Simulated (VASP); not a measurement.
# B3C (Pm-3m) in VASP: a series of runs, part 2 of 2

VASP 6.6.1. The steps go on from the part before.

**3. Single point, PBE, collinear spin**

File INCAR:

```
PREC     = Accurate       # precision mode
ENCUT    = 600            # plane-wave cutoff, eV
EDIFF    = 1E-6           # SCF threshold, eV
ISMEAR   = 0              # smearing method
SIGMA    = 0.1            # smearing width, eV
LREAL    = F              # projectors in reciprocal space
LASPH    = T              # aspherical terms in the spheres
NELM     = 200            # most SCF steps
ALGO     = Normal         # electronic algorithm
ISIF     = 2              # what is computed and relaxed
LWAVE    = F              # write WAVECAR
LCHARG   = T              # write CHGCAR
ISPIN    = 2              # spin polarisation
MAGMOM   = 0 0 0 1        # initial moments
LORBIT   = 11             # projections on sites
GGA      = PE             # functional
LELF     = T              # ELF
LVHAR    = T            
NBANDS   = 18             # bands
GGA_COMPAT= F
```

File KPOINTS:

```
Automatic mesh
0
Gamma
  6 6 6
```

File POSCAR:

```
B3C
1.0
    3.3861193300      0.0000000000      0.0000000000
    0.0000000000      3.3861193300      0.0000000000
    0.0000000000      0.0000000000      3.3861193300
B C
3 1
Direct
    0.5000000000      0.0000000000      0.0000000000
    0.0000000000      0.5000000000      0.0000000000
    0.0000000000      0.0000000000      0.5000000000
    0.5000000000      0.5000000000      0.5000000000
```

Potentials or basis: VASP PAW PBE potentials, release 64 (B, C).

The run is started by

```sh
$ cat potpaw_PBE.64/B/POTCAR potpaw_PBE.64/C/POTCAR > POTCAR
$ mpirun -np 1 vasp_std > vasp.out
```

OUTCAR:

```text
PREC = Accurate
   ENCUT = 600
   EDIFF = 1E-6
   ISMEAR = 0
   LREAL = F
   LASPH = T
   NELM = 200
   ISIF = 2
   ISPIN = 2
   LORBIT = 11
   GGA = PE

 ion  position               nearest neighbor table
   1  0.500  0.000  0.000-
   2  0.000  0.500  0.000-
   3  0.000  0.000  0.500-
   4  0.500  0.500  0.500-

  LATTYP: Found a simple cubic cell.
 ALAT       =     3.3861193300

  Lattice vectors:

 A1 = (   3.3861193300,   0.0000000000,   0.0000000000)
 A2 = (   0.0000000000,   3.3861193300,   0.0000000000)
 A3 = (   0.0000000000,   0.0000000000,   3.3861193300)

Analysis of symmetry for initial positions (statically):
=====================================================================
 Subroutine PRICEL returns:
 Original cell was already a primitive cell.

 Routine SETGRP: Setting up the symmetry group for a
 simple cubic supercell.

 Subroutine GETGRP returns: Found 48 space group operations
 (whereof 48 operations were pure point group operations)
 out of a pool of 48 trial point group operations.

The static configuration has the point symmetry O_h .

Analysis of symmetry for dynamics (positions and initial velocities):
=====================================================================
 Subroutine PRICEL returns:
 Original cell was already a primitive cell.

 Routine SETGRP: Setting up the symmetry group for a
 simple cubic supercell.

 Subroutine GETGRP returns: Found 48 space group operations
 (whereof 48 operations were pure point group operations)
 out of a pool of 48 trial point group operations.

The dynamic configuration has the point symmetry O_h .

Analysis of structural, dynamic, and magnetic symmetry:
=====================================================================
[... 159 lines left out ...]

 E-fermi :   5.0512     XC(G=0): -11.1101

 val. band max:        5.0473502251   @ k =   0.5000   0.0000   0.0000
 cond. band min:       5.0889007480   @ k =   0.3333   0.3333   0.3333
 fundamental gap:      0.0415505229
 Fermi energy:         5.0512098075

 spin component 1

 k-point     1 :       0.0000    0.0000    0.0000
  band No.  band energies     occupation
      1      -9.5214      1.00000
      2      -0.0982      1.00000
      3       0.4088      1.00000
      4       0.4088      1.00000
      5       0.4088      1.00000
      6       3.8806      1.00000
[... 396 lines left out ...]
      4      -1.3061      1.00000
      5      -1.0297      1.00000
      6       0.0966      1.00000
[... 10 lines left out ...]
     17      23.9750      0.00000
     18      27.9360      0.00000
 Fermi energy:         5.0512098075

 spin component 2

 k-point     1 :       0.0000    0.0000    0.0000
  band No.  band energies     occupation
      1      -9.5215      1.00000
      2      -0.0984      1.00000
      3       0.4086      1.00000
      4       0.4086      1.00000
      5       0.4086      1.00000
      6       3.8805      1.00000
[... 397 lines left out ...]
      5      -1.0297      1.00000
      6       0.0965      1.00000
[... 10 lines left out ...]
     17      23.9750      0.00000
     18      27.9396      0.00000

------------------------ aborting loop because EDIFF is reached ----------------------------------------

  FORCE on cell =-STRESS in cart. coord.  units (eV):
  Direction    XX          YY          ZZ          XY          YZ          ZX
  --------------------------------------------------------------------------------------
  -------------------------------------------------------------------------------------
  Total       -9.5917311     -9.5917311     -9.5917311      0.0000000      0.0000000     -0.0000000
  in kB     -395.8227932   -395.8227932   -395.8227932      0.0000000      0.0000000     -0.0000000
  external PRESSURE =    -395.8227932 kB  Pullay stress =       0.0000000 kB

 VOLUME and BASIS-vectors are now :
 -----------------------------------------------------------------------------
  energy-cutoff  :      600.00
  volume of cell :       38.82
      direct lattice vectors                 reciprocal lattice vectors
     3.386119330  0.000000000  0.000000000     0.295323319  0.000000000  0.000000000
     0.000000000  3.386119330  0.000000000     0.000000000  0.295323319  0.000000000
     0.000000000  0.000000000  3.386119330     0.000000000  0.000000000  0.295323319

 POSITION                                       TOTAL-FORCE (eV/Angst)
 -----------------------------------------------------------------------------------
      1.69306      0.00000      0.00000         0.000000      0.000000      0.000000
      0.00000      1.69306      0.00000         0.000000      0.000000      0.000000
      0.00000      0.00000      1.69306         0.000000      0.000000      0.000000
      1.69306      1.69306      1.69306         0.000000      0.000000      0.000000
 -----------------------------------------------------------------------------------
    total drift:                                0.000000      0.000000      0.000000

  FREE ENERGIE OF THE ION-ELECTRON SYSTEM (eV)
  ---------------------------------------------------
  free  energy   TOTEN  =       -17.8586139862 eV

  energy  without entropy=      -17.8431218962  energy(sigma->0) =      -17.85086794

 total charge

# of ion       s       p       d       tot
------------------------------------------
    1        0.703   0.676   0.000   1.378
    2        0.703   0.676   0.000   1.378
    3        0.703   0.676   0.000   1.378
    4        1.041   0.995   0.000   2.036
--------------------------------------------------
tot          3.149   3.022   0.000   6.171

 magnetization (x)

# of ion       s       p       d       tot
------------------------------------------
    1       -0.000  -0.000   0.000  -0.000
    2       -0.000  -0.000   0.000  -0.000
    3       -0.000  -0.000   0.000  -0.000
    4       -0.000  -0.000   0.000  -0.000
--------------------------------------------------
tot         -0.000  -0.000   0.000  -0.000
```

OSZICAR:

```text
N       E                     dE             d eps       ncg     rms          rms(c)
DAV:   1     0.179917619767E+02    0.17992E+02   -0.60766E+03  1440   0.711E+02
DAV:   2    -0.164921360584E+02   -0.34484E+02   -0.31820E+02  2108   0.128E+02
DAV:   3    -0.177396621377E+02   -0.12475E+01   -0.12201E+01  1624   0.180E+01
DAV:   4    -0.177435461431E+02   -0.38840E-02   -0.38823E-02  1622   0.111E+00
DAV:   5    -0.177435518922E+02   -0.57491E-05   -0.57498E-05  1596   0.446E-02    0.288E+00
DAV:   6    -0.178613153924E+02   -0.11776E+00   -0.22069E-01  1618   0.205E+00    0.139E+00
DAV:   7    -0.178587324164E+02    0.25830E-02   -0.48551E-02  1648   0.110E+00    0.786E-01
DAV:   8    -0.178580833301E+02    0.64909E-03   -0.24851E-02  1568   0.851E-01    0.172E-01
DAV:   9    -0.178584197439E+02   -0.33641E-03   -0.23245E-03  1568   0.270E-01    0.806E-02
DAV:  10    -0.178585902873E+02   -0.17054E-03   -0.20921E-04  1566   0.823E-02    0.416E-02
DAV:  11    -0.178586095825E+02   -0.19295E-04   -0.43778E-05  1564   0.350E-02    0.143E-02
DAV:  12    -0.178586132652E+02   -0.36827E-05   -0.24619E-05  1566   0.259E-02    0.585E-03
DAV:  13    -0.178586139862E+02   -0.72100E-06   -0.12080E-06  1080   0.648E-03
   1 F= -.17858614E+02 E0= -.17850868E+02  d E =-.154921E-01  mag=    -0.0002
```

Run time: 23 s. Hardware: 1 thread of Intel Xeon 8481C, shared host; peak memory 0.18 GiB.

What came out:

```
Free energy                                           : -17.8586 eV
Pressure                                              : -39.6 GPa
Net moment                                            : 0.00 μB per cell
Valence electrons inside the program's atomic spheres : B 1.38; C 2.04
```

Levels at points of the mesh, in eV from the Fermi level:
Spin up:
```tsv
k point	band 4	band 5	band 6	band 7	band 8	band 9
(0.00, 0.00, 0.00)	-4.64	-4.64	-1.17	-1.17	2.58	2.58
(0.50, 0.00, 0.00)	-2.34	-2.34	-1.33	-1.33	0.00	0.45
(0.50, 0.50, 0.00)	-8.25	-0.65	-0.03	1.39	1.53	1.53
(0.50, 0.50, 0.50)	-6.36	-6.08	-4.95	-4.95	-4.95	5.58
```
Spin down:
| k point | band 3 | band 4 | band 5 | band 6 | band 7 | band 8 | band 9 | band 10 |
| --- | --- | --- | --- | --- | --- | --- | --- | --- |
| (0.00, 0.00, 0.00) | -4.64 | -4.64 | -4.64 | -1.17 | -1.17 | 2.58 | 2.58 | 2.58 |
| (0.50, 0.00, 0.00) | -2.93 | -2.34 | -2.34 | -1.33 | -1.33 | 0.00 | 0.45 | 1.25 |
| (0.50, 0.50, 0.00) | -8.39 | -8.25 | -0.65 | -0.03 | 1.39 | 1.53 | 1.53 | 1.75 |
| (0.50, 0.50, 0.50) | -6.36 | -6.36 | -6.08 | -4.95 | -4.95 | -4.95 | 5.58 | 5.58 |

Caveat: the cell stands under tension.

**4. Single point, PBE, collinear spin**

This run uses another cell than the first one, of 6.13 Å³/atom.

File INCAR:

```
PREC     = Accurate       # precision mode
ENCUT    = 600            # plane-wave cutoff, eV
EDIFF    = 1E-6           # SCF threshold, eV
ISMEAR   = 0              # smearing method
SIGMA    = 0.1            # smearing width, eV
LREAL    = False          # projectors in reciprocal space
LASPH    = True           # aspherical terms in the spheres
NELM     = 200            # most SCF steps
ALGO     = Normal         # electronic algorithm
ISIF     = 2              # what is computed and relaxed
LWAVE    = False          # write WAVECAR
LCHARG   = False          # write CHGCAR
ISPIN    = 2              # spin polarisation
MAGMOM   = 0 0 0 1        # initial moments
LORBIT   = 11             # projections on sites
GGA      = PE             # functional
NBANDS   = 18             # bands
GGA_COMPAT= False
```

KPOINTS is that of step 3.

File POSCAR:

```
B3C
1.0
    2.9055416039      0.0000000000      0.0000000000
    0.0000000000      2.9055416039      0.0000000000
    0.0000000000      0.0000000000      2.9055416039
B C
3 1
Direct
    0.5000000000      0.0000000000      0.0000000000
    0.0000000000      0.5000000000      0.0000000000
    0.0000000000      0.0000000000      0.5000000000
    0.5000000000      0.5000000000      0.5000000000
```

The run is started by

```sh
$ cat potpaw_PBE.64/B/POTCAR potpaw_PBE.64/C/POTCAR > POTCAR
$ mpirun -np 1 vasp_std > vasp.out
```

It took 14 s on 1 thread of Intel Xeon (Emerald Rapids), shared host; peak memory 0.15 GiB.

It converged, with:

| Item | Value |
| --- | --- |
| Free energy | -20.3690 eV |
| Pressure | -0.1 GPa |
| Net moment | 0.00 μB per cell |
| Valence electrons inside the program's atomic spheres | B 1.69; C 2.23 |

Levels at points of the mesh, in eV from the Fermi level:
Spin up:
| k point | band 2 | band 3 | band 4 | band 5 | band 6 | band 7 | band 8 | band 9 | band 10 | band 11 |
| --- | --- | --- | --- | --- | --- | --- | --- | --- | --- | --- |
| (0.00, 0.00, 0.00) | -7.58 | -7.58 | -7.58 | -4.33 | -0.27 | -0.27 | 3.63 | 3.63 | 3.63 | 5.91 |
| (0.50, 0.00, 0.00) | -15.30 | -4.26 | -4.26 | -2.80 | -2.80 | -0.97 | -0.47 | 0.34 | 3.99 | 7.24 |
| (0.50, 0.50, 0.00) | -12.02 | -12.02 | -11.54 | -1.66 | 1.22 | 1.22 | 1.24 | 1.24 | 4.01 | 4.01 |
| (0.50, 0.50, 0.50) | -10.27 | -10.27 | -10.27 | -9.59 | -5.56 | -5.56 | -5.56 | 8.65 | 8.65 | 8.65 |
Spin down:
| k point | band 3 | band 4 | band 5 | band 6 | band 7 | band 8 | band 9 | band 10 |
| --- | --- | --- | --- | --- | --- | --- | --- | --- |
| (0.00, 0.00, 0.00) | -7.58 | -7.58 | -4.33 | -0.27 | -0.27 | 3.63 | 3.63 | 3.63 |
| (0.50, 0.00, 0.00) | -4.27 | -4.27 | -2.80 | -2.80 | -0.97 | -0.47 | 0.34 | 3.99 |
| (0.50, 0.50, 0.00) | -12.02 | -11.54 | -1.66 | 1.22 | 1.22 | 1.24 | 1.24 | 4.01 |
| (0.50, 0.50, 0.50) | -10.27 | -10.27 | -9.59 | -5.56 | -5.56 | -5.56 | 8.65 | 8.65 |

Caveat: the k points lie up to 0.36 Å⁻¹ apart.

**5. The runs side by side**

| spin | cell | gap on the mesh (eV) | pressure (GPa) | moment (μB) |
| --- | --- | --- | --- | --- |
| off | a = 3.386 Å, 4 atoms | none | -39.6 | - |
| collinear | a = 3.386 Å, 4 atoms | none | -39.6 | 0.00 |
| collinear | a = 2.906 Å, 4 atoms | none | -0.1 | 0.00 |

Alike in all rows: task single point; level PBE; potentials or basis VASP PAW PBE potentials, release 64 (B, C); k mesh 6 × 6 × 6; cutoff (eV) 600; smearing gaussian 0.1 eV.

Caveats: some runs use coarse meshes; the cell stands under tension (at least some runs); an odd number of electrons without spin polarisation forces a metal (at least some runs); a magnetic or distorted state may lie lower (at least some runs).

Absolute energies hang on the potentials; compare differences alone.

The gap in the log of VASP goes by the Fermi energy; the results here count the filled bands.